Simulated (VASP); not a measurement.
Write the native input for VASP 6.6.1 that does the following.

```
Task                   : single point
Functional             : PBEsol
Potentials or basis    : VASP PAW PBE potentials, release 64 (Ba_sv, O)
Cutoff                 : 600 eV
k mesh                 : 8 × 8 × 8
Occupations            : gaussian, width 0.01 eV
Spin                   : no spin polarisation
Dipole correction      : no
Further INCAR settings : ALGO = Normal; EDIFF = 1e-06; NBANDS = 15
```

The structure of BaO lies in POSCAR:

```
BaO
1.0
    0.0000000000      2.7451861549      2.7314602241
    2.7451861549      0.0000000000      2.7314602241
    2.7451861549      2.7451861549      0.0000000000
Ba O
1 1
Direct
    0.0000000000      0.0000000000      0.0000000000
    0.5000000000      0.5000000000      0.5000000000
```

This cell differs from its parent crystal: z stretched by -0.5 %, x and y held.

These files were run (other wordings do the same):

INCAR

```
  PREC = Accurate
  ENCUT = 600
  EDIFF = 1E-6
  ISMEAR = 0
  SIGMA = 0.01
  LREAL = F
  LASPH = T
  NELM = 120
  ALGO = Normal
  ISIF = 2
  LWAVE = F
  LCHARG = F
  GGA = PS
  NBANDS = 15
  GGA_COMPAT = F
```

KPOINTS

```
regular mesh
0
Gamma
  8 8 8
```

Potentials or basis: VASP PAW PBE potentials, release 64 (Ba_sv, O).

Run with:

```bash
$ cat potpaw_PBE.64/Ba_sv/POTCAR potpaw_PBE.64/O/POTCAR > POTCAR
$ mpirun -np 1 vasp_std > vasp.out
```

It gave:

The pressure is 2.3 GPa. The band gap on the k mesh is 1.72 eV.

Caveat: the cell differs from its parent crystal (z stretched by -0.5 %, x and y held); the PAW data sets were made with another functional, which shifts forces and pressure a little; spin-orbit coupling is left out, which moves the levels of the heavy elements.

Run time: 43 s on 1 thread of Intel Xeon 6975P-C, with other jobs on the host, peak memory 0.2 GiB.
